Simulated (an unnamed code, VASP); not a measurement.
As: VASP beside the unnamed code

```
As
1.0
     1.85155    1.06899    3.38120
    -1.85155    1.06899    3.38120
     0.00000   -2.13799    3.38120
As
2
Cartesian
  0.0000 0.0000 2.3081
  0.0000 0.0000 7.8355
```

Change from the starting cell: strain -0.015 along x and y, -0.030 along z, atoms carried along.

Alike in both runs: task single point; functional PBEsol; k mesh 18 × 18 × 18; occupations gaussian, width 0.15 eV; no spin polarisation.

|  | VASP | unnamed code |
| --- | --- | --- |
| version | VASP 6.6.1 | unnamed code |
| potentials or method | VASP PAW PBE potentials, release 64 (As) | scalar-relativistic, plane waves, PAW |
| plane-wave cutoff (eV) | 520 | 420 |
| valence electrons in the cell | 10 | 30 |

|  | VASP | unnamed code | unnamed code less VASP |
| --- | --- | --- | --- |
| gap on the k mesh at the Fermi level (eV) | none | none | - |
| pressure (GPa) | 5.8 | 5.2 | -0.56 |
| traceless stress, the component that is largest in VASP (GPa) | -1.44 | -1.28 | +0.153 |
| rms of the force components (eV/Å) | 0.407 | 0.361 | -0.0456 |

VASP's potentials were made for PBE, not for PBEsol. Atom by atom the forces differ by 0.046 eV/Å (rms over components). A gap of «none» marks a metal or a gap that the smearing closes. VASP's potentials hold 10 valence electrons a cell and the unnamed code's 30, so a difference there can come from the potentials and not from the codes.

How long it took:

- unnamed code: 18 s of wall time on 1 thread of an Arm Neoverse V2, started by `dft run input.yaml --threads 1 --pin off --max-ram 2560MiB --backend cpu --events-out ev --progress --plain --runs-dir out`.

Each run was timed once on a host shared with other jobs, which can slow it. A run may also have computed things that aren't shown. The unnamed code was a development build.
